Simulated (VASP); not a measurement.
Write the native input for VASP 6.6.1 that does the following.

| Property | Result |
| --- | --- |
| Task | single point |
| Functional | PBE |
| Potentials or basis | VASP PAW PBE potentials, release 64 (Li_sv, O) |
| Cutoff | 750 eV |
| k mesh | 10 × 10 × 10 |
| Occupations | gaussian, width 0.05 eV |
| Spin | no spin polarisation |
| Dipole correction | no |
| Further INCAR settings | ALGO = Normal; EDIFF = 1e-06; NBANDS = 13 |

The structure of Li2O lies in POSCAR:

```
Li2O
1.0
    0.0000000000      2.1733227087      2.6079872504
    2.1733227087      0.0000000000      2.6079872504
    2.1733227087      2.1733227087      0.0000000000
Li O
2 1
Direct
    0.2500000000      0.2500000000      0.2500000000
    0.7500000000      0.7500000000      0.7500000000
    0.0000000000      0.0000000000      0.0000000000
```

This cell differs from its parent crystal: ratio of the length along z to the lengths across it x 1.2, volume and fractional coordinates fixed.

These files were run (other wordings do the same):

INCAR

```
  ALGO = Normal
  EDIFF = 1E-6
  ENCUT = 750
  GGA = PE
  GGA_COMPAT = False
  ISIF = 2
  ISMEAR = 0
  LASPH = True
  LCHARG = True
  LELF = True
  LREAL = False
  LVHAR = True
  LWAVE = False
  NBANDS = 13
  NELM = 120
  PREC = Accurate
  SIGMA = 0.05
```

KPOINTS

```
k-points
0
Gamma
  10 10 10
```

Potentials or basis: VASP PAW PBE potentials, release 64 (Li_sv, O).

Launch:

```console
$ cat potpaw_PBE.64/Li_sv/POTCAR potpaw_PBE.64/O/POTCAR > POTCAR
$ mpirun -np 1 vasp_std > vasp.out
```

It gave:

- Pressure: 0.0 GPa
- Band gap on the k mesh: 4.46 eV (least direct gap 4.98 eV)

Caveat: the stress differs along the axes, from -26 to 13 GPa.

It used 36 s of CPU time on 1 thread of Intel Xeon 8259CL, on a shared host.
